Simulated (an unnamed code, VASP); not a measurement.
# One calculation of B, two programs

```
CELL_PARAMETERS angstrom
2.16848 0.00000 0.00000
-0.96138 2.00886 0.00000
-0.62583 -0.91250 5.30313
ATOMIC_POSITIONS crystal
B 0.58607 0.74142 0.33526
B 0.41393 0.25858 0.66474
B 0.00000 0.00000 0.00000
```

Alike in both runs: task relaxation of cell and atoms; functional PBE; k mesh 8 × 8 × 4; occupations gaussian, width 0.1 eV; no spin polarisation.

```csv
,VASP,unnamed code
version,VASP 6.6.1,unnamed code
potentials or method,"VASP PAW PBE potentials, release 64 (B)","scalar-relativistic, plane waves, PAW"
plane-wave cutoff (eV),600,420
valence electrons in the cell,9,9
```

```csv
,VASP,unnamed code,unnamed code less VASP
"gap on the k mesh at the Fermi level, each at its own relaxed structure (eV)",none,none,-
relaxed volume (Å³/atom),11.00,6.69,-4.308
relaxed length of the cell vector where the two differ most in proportion (Å),3.248,2.250,-0.9985
```

A gap of «none» marks a metal or a gap that the smearing closes. One of these differences is far larger than is usual between the two programs; its cause wasn't traced.

The k mesh is coarse, so the values compare programs but aren't converged. Noted on VASP's run: the volume moved by over 15 %.

Cost of the runs:

- unnamed code: 157 s of wall time on 1 thread of an Intel Xeon at 2.5 GHz (Skylake/Cascade Lake), started by `dft run input.yaml --threads 1 --pin off --max-ram 2560MiB --backend cpu --events-out ev --progress --plain --runs-dir out`.

Each time is that of a single run on a shared host, so it is rough. The unnamed code's time covers its whole relaxation, of 36 steps. The unnamed code was a development build.
